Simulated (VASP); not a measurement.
# Al (Fm-3m) in VASP: further runs

The runs below take Al through single point, relaxation of volume and atoms at fixed shape, with LDA.

All numbers are computed with VASP 6.6.1; they aren't measurements. Logs are shortened: lines on timing, memory, paths and dates and some standing lists are left out, and cuts for length are marked.

## 1. The cell of the first run

Symmetry: Fm-3m, No. 225, cubic system. The conventional cell has a = 3.988 Å, b = 3.988 Å, c = 3.988 Å, α = 90.00°, β = 90.00°, γ = 90.00°. Within 3.7 Å of Al (site symmetry m-3m) lie 12 Al at 2.82 Å.

## 2. Single point, LDA

INCAR

```
SYSTEM = Al
ALGO = Normal
EDIFF = 1E-6
ENCUT = 500
GGA = CA
GGA_COMPAT = .FALSE.
ISIF = 2
ISMEAR = -1
LASPH = .TRUE.
LCHARG = .TRUE.
LELF = .TRUE.
LREAL = .FALSE.
LVHAR = .TRUE.
LWAVE = .FALSE.
NBANDS = 8
NELM = 120
PREC = Accurate
SIGMA = 0.1
```

KPOINTS

```
k-points
0
G
  9 9 9
  0 0 0
```

POSCAR

```
Al
1.0
    0.0000000000      1.9938034027      1.9938034027
    1.9938034027      0.0000000000      1.9938034027
    1.9938034027      1.9938034027      0.0000000000
Al
1
Direct
    0.0000000000      0.0000000000      0.0000000000
```

Potentials or basis: VASP PAW LDA potentials, release 64 (Al).

The run is started by

```bash
$ cat potpaw_LDA.64/Al/POTCAR > POTCAR
$ mpirun -np 1 vasp_std > vasp.out
```

OUTCAR:

```text
SYSTEM = Al
   EDIFF = 1E-6
   ENCUT = 500
   GGA = CA
   ISIF = 2
   ISMEAR = -1
   LASPH = .TRUE.
   LREAL = .FALSE.
   NELM = 120
   PREC = Accurate

 ion  position               nearest neighbor table
   1  0.000  0.000  0.000-

  LATTYP: Found a face centered cubic cell.
 ALAT       =     3.9876068054

  Lattice vectors:

 A1 = (   0.0000000000,   1.9938034027,   1.9938034027)
 A2 = (   1.9938034027,   0.0000000000,   1.9938034027)
 A3 = (   1.9938034027,   1.9938034027,   0.0000000000)

Analysis of symmetry for initial positions (statically):
=====================================================================
 Subroutine PRICEL returns:
 Original cell was already a primitive cell.

 Routine SETGRP: Setting up the symmetry group for a
 face centered cubic supercell.

 Subroutine GETGRP returns: Found 48 space group operations
 (whereof 48 operations were pure point group operations)
 out of a pool of 48 trial point group operations.

The static configuration has the point symmetry O_h .

Analysis of symmetry for dynamics (positions and initial velocities):
=====================================================================
 Subroutine PRICEL returns:
 Original cell was already a primitive cell.

 Routine SETGRP: Setting up the symmetry group for a
 face centered cubic supercell.

 Subroutine GETGRP returns: Found 48 space group operations
 (whereof 48 operations were pure point group operations)
 out of a pool of 48 trial point group operations.

The dynamic configuration has the point symmetry O_h .

 Subroutine INISYM returns: Found 48 space group operations
 (whereof 48 operations are pure point group operations),
 and found     1 'primitive' translations

----------------------------------------------------------------------------------------

                                     Primitive cell

  volume of cell :      15.8517

  direct lattice vectors                    reciprocal lattice vectors
     0.000000000  1.993803403  1.993803403    -0.250776982  0.250776982  0.250776982
     1.993803403  0.000000000  1.993803403     0.250776982 -0.250776982  0.250776982
     1.993803403  1.993803403  0.000000000     0.250776982  0.250776982 -0.250776982

  length of vectors
     2.819663813  2.819663813  2.819663813     0.434358474  0.434358474  0.434358474

  position of ions in fractional coordinates (direct lattice)
     0.000000000  0.000000000  0.000000000

  ion indices of the primitive-cell ions
   primitive index   ion index
                 1           1

----------------------------------------------------------------------------------------

 KPOINTS: k-points

Automatic generation of k-mesh.
 Grid dimensions read from file:
 generate k-points for:    9    9    9

 Generating k-lattice:

  Cartesian coordinates                     Fractional coordinates (reciprocal lattice)
    -0.027864109  0.027864109  0.027864109     0.111111111  0.000000000  0.000000000
     0.027864109 -0.027864109  0.027864109     0.000000000  0.111111111  0.000000000
     0.027864109  0.027864109 -0.027864109     0.000000000  0.000000000  0.111111111

  Length of vectors
     0.048262053  0.048262053  0.048262053

  Shift w.r.t. Gamma in fractional coordinates (k-lattice)
     0.000000000  0.000000000  0.000000000

 Subroutine IBZKPT returns following result:
 ===========================================

 Found     35 irreducible k-points:

 Following reciprocal coordinates:
            Coordinates               Weight
  0.000000  0.000000  0.000000      1.000000
  0.111111  0.000000  0.000000      8.000000
  0.222222  0.000000  0.000000      8.000000
  0.333333  0.000000  0.000000      8.000000
  0.444444  0.000000  0.000000      8.000000
  0.111111  0.111111  0.000000      6.000000
[... 16 lines left out ...]
 -0.333333  0.333333  0.000000     12.000000
  0.444444  0.444444  0.000000      6.000000
 [... further k-points ...]
   k-points           NKPTS =     35   k-points in BZ     NKDIM =     35   number of bands    NBANDS=      8
   number of dos      NEDOS =    301   number of ions     NIONS =      1
   total plane-waves  NPLWV =  13824
   dimension x,y,z NGX =    24 NGY =   24 NGZ =   24
   dimension x,y,z NGXF=    48 NGYF=   48 NGZF=   48
   ions per type =               1
   NGX,Y,Z   is equivalent  to a cutoff of  14.15, 14.15, 14.15 a.u.
   NGXF,Y,Z  is equivalent  to a cutoff of  28.30, 28.30, 28.30 a.u.
 SYSTEM =  Al
   PREC   = accura    normal or accurate (medium, high low for compatibility)
   ISTART =      0    job   : 0-new  1-cont  2-samecut
   ICHARG =      2    charge: 1-file 2-atom 10-const
   ISPIN  =      1    spin polarized calculation?
   LNONCOLLINEAR =      F non collinear calculations
   LSORBIT =      F    spin-orbit coupling
   LASPH  =      T    aspherical Exc in radial PAW
   ENCUT  =  500.0 eV  36.75 Ry    6.06 a.u.   5.14  5.14  5.14*2*pi/ulx,y,z
   NELM   =    120;   NELMIN=  2; NELMDL= -5     # of ELM steps
   EDIFF  = 0.1E-05   stopping-criterion for ELM
   LREAL  =      F    real-space projection
   EDIFFG = 0.1E-04   stopping-criterion for IOM
   NSW    =      0    number of steps for IOM
   IBRION =     -1    ionic relax: 0-MD 1-quasi-New 2-CG
   NFREE  =      0    steps in history (QN), initial steepest desc. (CG)
   ISIF   =      2    stress and relaxation
   ISYM   =      2    0-nonsym 1-usesym 2-fastsym
   POTIM  = 0.5000    time-step for ionic-motion
   TEBEG  =    0.0;   TEEND  =   0.0 temperature during run
   PSTRESS=    0.0 pullay stress
   NELECT =       3.0000    total number of electrons
   NUPDOWN=      -1.0000    fix difference up-down
   EMIN   =  10.00;   EMAX   =-10.00  energy-range for DOS
   EFERMI =   0.00;   METHOD = LEGACY
   ISMEAR =    -1;   SIGMA  =   0.10  broadening in eV -4-tet -1-fermi 0-gaus
   EFERMI_NEDOS =   21; number of points for ismear=-14 and -15
   IALGO  =     38    algorithm
   IMIX   =      4    mixing-type and parameters
     AMIX     =   0.40;   BMIX     =  1.00
     AMIX_MAG =   1.60;   BMIX_MAG =  1.00
  volume/ion in A,a.u.               =      15.85       106.97
  Fermi-wavevector in a.u.,A,eV,Ry     =   0.939917  1.776186 12.019989  0.883444
  Thomas-Fermi vector in A             =   2.067277
   LORBIT       =      0    0 simple, 1 ext, 2 COOP (PROOUT), +10 PAW based schemes
   GGA     = CA    functional components
   LHFCALC =     F    Hartree Fock is set to
   AEXX    =    0.0000 exact exchange contribution
   IVDW    =     0    specifies the selected vdW correction
   LEPSILON=     F    determine dielectric tensor
   LRPA    =     F    only Hartree local field effects (RPA)
 non-spin polarized calculation
  energy-cutoff  :      500.00
  volume of cell :       15.85
 maximum number of plane-waves:       419
 NGX is ok and might be reduce to    24

 number of electron       3.0000000 magnetization

 Free energy of the ion-electron system (eV)
  ---------------------------------------------------
  ext. energy  EPLUGINS =         0.00000000
  ---------------------------------------------------
  free energy    TOTEN  =        -4.17022086 eV

  energy without entropy =       -4.15232197  energy(sigma->0) =       -4.16127141

 E-fermi :   8.1885     XC(G=0): -10.4924

 val. band max:        8.0789117399   @ k =   0.4444   0.4444   0.0000
 cond. band min:       8.2132856412   @ k =  -0.4444   0.3333   0.1111
 fundamental gap:      0.1343739014
 Fermi energy:         8.1884766894

 k-point     1 :       0.0000    0.0000    0.0000
  band No.  band energies     occupation
      1      -3.1650      2.00000
      2      21.0040      0.00000
      3      21.0040      0.00000
      4      21.0040      0.00000
      5      22.6354      0.00000
      6      22.6354      0.00000
      7      22.6354      0.00000
      8      25.1209      0.00000

 k-point     2 :       0.1111    0.0000    0.0000
  band No.  band energies     occupation
      1      -2.8215      2.00000
      2      17.2504      0.00000
      3      20.2046      0.00000
      4      20.2046      0.00000
      5      23.2992      0.00000
      6      23.9341      0.00000
      7      23.9341      0.00000
      8      26.3992      0.00000

 k-point     3 :       0.2222    0.0000    0.0000
  band No.  band energies     occupation
      1      -1.7962      2.00000
      2      12.7784      0.00000
      3      19.4334      0.00000
      4      19.4334      0.00000
      5      22.9790      0.00000
      6      23.7298      0.00000
      7      23.7298      0.00000
      8      26.7343      0.00000

 k-point     4 :       0.3333    0.0000    0.0000
  band No.  band energies     occupation
      1      -0.1045      2.00000
      2       8.7184      0.00995
      3      19.1804      0.00000
      4      19.1804      0.00000
      5      21.8080      0.00000
      6      21.8080      0.00000
      7      22.8992      0.00000
      8      25.9777      0.00000

 k-point     5 :       0.4444    0.0000    0.0000
  band No.  band energies     occupation
      1       2.2280      2.00000
      2       5.1909      2.00000
      3      19.4878      0.00000
      4      19.4878      0.00000
      5      20.3670      0.00000
      6      20.3670      0.00000
      7      23.3467      0.00000
      8      24.3957      0.00000

 k-point     6 :       0.1111    0.1111    0.0000
  band No.  band energies     occupation
      1      -2.7072      2.00000
      2      18.6304      0.00000
      3      18.6304      0.00000
      4      18.8742      0.00000
      5      21.6945      0.00000
      6      23.8327      0.00000
      7      25.6556      0.00000
      8      25.6556      0.00000

 k-point     7 :       0.2222    0.1111    0.0000
  band No.  band energies     occupation
      1      -1.9097      2.00000
      2      14.4493      0.00000
      3      17.5948      0.00000
      4      19.0837      0.00000
      5      21.0453      0.00000
      6      22.6140      0.00000
      7      26.0908      0.00000
      8      26.6943      0.00000

 k-point     8 :       0.3333    0.1111    0.0000
  band No.  band energies     occupation
      1      -0.4413      2.00000
      2      10.2804      0.00000
      3      17.1285      0.00000
      4      18.6453      0.00000
      5      18.9614      0.00000
      6      24.9470      0.00000
      7      25.1029      0.00000
      8      26.1801      0.00000

 k-point     9 :       0.4444    0.1111    0.0000
  band No.  band energies     occupation
      1       1.6763      2.00000
      2       6.5854      2.00000
      3      17.0599      0.00000
      4      17.2374      0.00000
      5      19.0176      0.00000
      6      23.3832      0.00000
      7      25.9183      0.00000
      8      26.8359      0.00000

 k-point    10 :      -0.4444    0.1111    0.0000
  band No.  band energies     occupation
      1       3.4226      2.00000
      2       4.4415      2.00000
      3      15.9537      0.00000
      4      17.9248      0.00000
      5      19.7704      0.00000
      6      22.3306      0.00000
      7      25.3775      0.00000
      8      27.0623      0.00000
[... 78 lines left out ...]
 k-point    18 :      -0.3333    0.2222    0.0000
  band No.  band energies     occupation
      1       2.5572      2.00000
      2       7.3751      1.99941
      3      11.5307      0.00000
      4      17.1454      0.00000
      5      19.1138      0.00000
      6      25.0633      0.00000
      7      27.5449      0.00000
      8      28.5509      0.00000

 k-point    19 :      -0.2222    0.2222    0.0000
  band No.  band energies     occupation
      1       0.4545      2.00000
      2      10.4554      0.00000
      3      12.0401      0.00000
      4      18.7983      0.00000
      5      20.8752      0.00000
      6      24.5360      0.00000
      7      25.4605      0.00000
      8      26.5654      0.00000

 k-point    20 :       0.3333    0.3333    0.0000
  band No.  band energies     occupation
      1       0.8980      2.00000
      2      12.6778      0.00000
      3      14.5342      0.00000
      4      14.8017      0.00000
      5      14.8017      0.00000
      6      18.4672      0.00000
      7      31.4647      0.00000
      8      32.9121      0.00000

 k-point    21 :       0.4444    0.3333    0.0000
  band No.  band energies     occupation
      1       2.5479      2.00000
      2      10.4322      0.00000
      3      11.1785      0.00000
      4      14.5150      0.00000
      5      15.8597      0.00000
      6      19.8168      0.00000
      7      30.7548      0.00000
      8      33.1122      0.00000

 k-point    22 :      -0.4444    0.3333    0.0000
  band No.  band energies     occupation
      1       4.7884      2.00000
      2       7.6944      1.98581
      3       9.0132      0.00052
      4      14.8089      0.00000
      5      16.4511      0.00000
      6      23.2823      0.00000
      7      29.5828      0.00000
      8      31.9243      0.00000

 k-point    23 :      -0.3333    0.3333    0.0000
  band No.  band energies     occupation
      1       4.8348      2.00000
      2       7.0993      1.99996
      3       8.6430      0.02100
      4      15.6847      0.00000
      5      17.5020      0.00000
      6      27.2450      0.00000
      7      28.8049      0.00000
      8      28.8094      0.00000

 k-point    24 :       0.4444    0.4444    0.0000
  band No.  band energies     occupation
      1       3.9291      2.00000
      2       8.0789      1.49889
      3      13.6322      0.00000
      4      14.0325      0.00000
      5      14.0325      0.00000
      6      17.6546      0.00000
      7      33.4980      0.00000
      8      35.1010      0.00000

 [... further k-points ...]
[... 5 lines left out ...]
  --------------------------------------------------------------------------------------
  -------------------------------------------------------------------------------------
  Total        0.0073105      0.0073105      0.0073105     -0.0000000     -0.0000000     -0.0000000
  in kB        0.7388880      0.7388880      0.7388880     -0.0000000     -0.0000000     -0.0000000
  external PRESSURE =       0.7388880 kB  Pullay stress =       0.0000000 kB

 VOLUME and BASIS-vectors are now :
 -----------------------------------------------------------------------------
  energy-cutoff  :      500.00
  volume of cell :       15.85
      direct lattice vectors                 reciprocal lattice vectors
     0.000000000  1.993803403  1.993803403    -0.250776982  0.250776982  0.250776982
     1.993803403  0.000000000  1.993803403     0.250776982 -0.250776982  0.250776982
     1.993803403  1.993803403  0.000000000     0.250776982  0.250776982 -0.250776982

 POSITION                                       TOTAL-FORCE (eV/Angst)
 -----------------------------------------------------------------------------------
      0.00000      0.00000      0.00000         0.000000      0.000000     -0.000000
 -----------------------------------------------------------------------------------
    total drift:                                0.000000      0.000000      0.000000

  FREE ENERGIE OF THE ION-ELECTRON SYSTEM (eV)
  ---------------------------------------------------
  free  energy   TOTEN  =        -4.1702208575 eV

  energy  without entropy=       -4.1523219695  energy(sigma->0) =       -4.16127141
```

It took 3.1 s on 1 thread of Intel Xeon (Emerald Rapids), shared host; peak memory 0.12 GiB.

Results:

| Quantity | Value |
| --- | --- |
| Free energy | -4.1702 eV |
| Pressure | 0.1 GPa |
| Band gap on the k mesh | zero (an odd number of electrons rules out a gap without spin polarisation) |

## 3. Relaxation of volume and atoms at fixed shape, LDA

This run uses another cell than the first one, of 16.60 Å³/atom.

INCAR

```
SYSTEM = Al
  PREC = Accurate
  ENCUT = 500
  EDIFF = 1E-7
  ISMEAR = -1
  SIGMA = 0.1
  LREAL = .FALSE.
  LASPH = .TRUE.
  NELM = 120
  ALGO = Normal
  ISIF = 8
  LWAVE = .FALSE.
  LCHARG = .FALSE.
  GGA = CA
  IBRION = 2
  NSW = 80
  EDIFFG = -0.01
  GGA_COMPAT = .FALSE.
  NELMIN = 4
```

KPOINTS

```
Automatic mesh
0
G
  9 9 9
  0 0 0
```

POSCAR

```
Al
1.0
    0.0000000000      2.0248050000      2.0248050000
    2.0248050000      0.0000000000      2.0248050000
    2.0248050000      2.0248050000      0.0000000000
Al
1
Direct
    0.0000000000      0.0000000000      0.0000000000
```

Potentials or basis: VASP PAW LDA potentials, release 64 (Al).

The run is started by

```bash
$ cat potpaw_LDA.64/Al/POTCAR > POTCAR
$ mpirun -np 1 vasp_std > vasp.out
```

It took 4.1 s on 1 thread of Intel Xeon 8481C, shared host; peak memory 0.12 GiB.

It converged, with:

```yaml
Free_energy: -4.1703 eV
Relaxed_volume: 15.86 Å³/atom
Relaxed_cell: a = 2.820 Å, b = 2.820 Å, c = 2.820 Å, α = 60.00°, β = 60.00°, γ = 60.00°
Space_group_after_relaxing_to_0.1_Å: Fm-3m (No. 225)
Energy_gained_by_relaxing: 8.2 meV/atom
Ionic_steps: 3
Pressure_after_relaxing: 0.0 GPa
Band_gap_on_the_k_mesh: zero (an odd number of electrons rules out a gap without spin polarisation)
```

The path:
```
step  energy change (eV)  largest force (eV/Å)  pressure (GPa)  volume (Å³)
   1              0.0000                0.0000           -3.42        16.60
   2             -0.0080                0.0000            0.54        15.77
   3             -0.0082                0.0000            0.00        15.86
```

Final structure:
```xyz
1
Lattice="0.0000 1.9944 1.9944 1.9944 0.0000 1.9944 1.9944 1.9944 0.0000" Properties=species:S:1:pos:R:3 pbc="T T T"
Al    0.0000    0.0000    0.0000
```

Levels at points of the mesh, in eV from the Fermi level:
| k point | band 1 | band 2 | band 3 | band 4 |
| --- | --- | --- | --- | --- |
| (0.00, 0.00, 0.00) | -11.35 | 12.81 | 12.81 | 12.81 |

LDA usually gives volumes a few per cent too small. Zero-point motion and thermal expansion aren't in these numbers.

The gap in the log of VASP goes by the Fermi energy; the results here count the filled bands.